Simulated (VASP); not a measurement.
A run of VASP 6.6.1:

The input INCAR:

```
SYSTEM = Cd12HF24
  PREC = Accurate
  ENCUT = 520
  EDIFF = 1E-6
  ISMEAR = 0
  SIGMA = 0.05
  LREAL = Auto
  LASPH = .True.
  NELM = 150
  ALGO = Normal
  ISIF = 2
  LWAVE = .False.
  LCHARG = .True.
  ISPIN = 2
  MAGMOM = 0 0 0 0 0 0 0 0 0 0 0 0 0 0 0 0.02 0 0 0.02 0 0 0.02 0.02 0 0 0 0 0.02 0 0 0.02 0 0 0.02 0 0.02 0.68
  LORBIT = 11
  GGA = PE
  LELF = .True.
  LVHAR = .True.
  NBANDS = 184
  LUSENCCL = .False.
```

File KPOINTS:

```
Automatic mesh
0
Gamma
  2 2 2
  0 0 0
```

Contents of POSCAR:

```
Cd12HF24
1.0
    0.0000000000      5.3880000000      5.3880000000
    5.3880000000      0.0000000000      5.3880000000
    8.0820000000      8.0820000000      0.0000000000
Cd F H
12 24 1
Direct
    0.0008100755     -0.0000630329     -0.0002282604
    0.0000635900     -0.0009543942      0.3344707529
    0.0011323607      0.0000826828      0.6659000261
    0.0007926221      0.4992920069     -0.0001757306
    0.0008283325      0.4993760294      0.3336139833
    0.0007401271      0.4993566019      0.6667327523
    0.5003785862     -0.0003272274     -0.0001476394
    0.5005388956     -0.0002918228      0.3336471115
    0.5002663214     -0.0001197160      0.6668178398
    0.5010660362      0.5002574254     -0.0009892861
    0.5001776115      0.4991478070      0.3337949750
    0.5001061646      0.4990923115      0.6675824985
    0.1260933613      0.1248463666      0.0826392883
    0.1259454396      0.1250008027      0.4169364767
    0.1253088652      0.1248620928      0.7501557035
    0.1298231936      0.6232229070      0.0825931926
    0.1254965195      0.6234456303      0.4172469528
    0.1258488679      0.6244162252      0.7497813933
    0.6241489522      0.1287438061      0.0822379209
    0.6247348441      0.1247420995      0.4172882217
    0.6254307559      0.1246030046      0.7500773804
    0.6239354282      0.6234053261      0.0824744058
    0.6242100062      0.6231587090      0.4195430617
    0.6257356206      0.6247917235      0.7498940018
    0.3755339869      0.3737982487      0.2510066524
    0.3754802784      0.3742823330      0.5834484528
    0.3750686746      0.3743915559      0.9164271713
    0.3715218701      0.8757151248      0.2511525522
    0.3756537682      0.8748887937      0.5834726747
    0.3751593226      0.8760238965      0.9160895925
    0.8768579530      0.3707495623      0.2508766218
    0.8756088541      0.3744286540      0.5835342403
    0.8766576305      0.3744672182      0.9163332208
    0.8767147603      0.8761610161      0.2509178018
    0.8755675905      0.8744879090      0.5835429937
    0.8771795119      0.8754164586      0.9141143985
    0.7502259873      0.7497805405      0.1669512138
```

Potentials or basis: VASP PAW PBE potentials, release 64 (Cd, F, H).

Run with:

```bash
$ cat potpaw_PBE.64/Cd/POTCAR potpaw_PBE.64/F/POTCAR potpaw_PBE.64/H/POTCAR > POTCAR
$ mpirun -np 1 vasp_std > vasp.out
```

Hardware: 1 × NVIDIA H100 80GB with 1 thread of Intel Xeon 8481C, with other jobs on the host.

**Question.** Estimate the wall time of this run.

**Answer.** It took 6.2 min on 1 × NVIDIA H100 80GB with 1 thread of Intel Xeon 8481C, on a shared host, peak memory 2.1 GiB. Counts: scf iterations 17, k points 8.
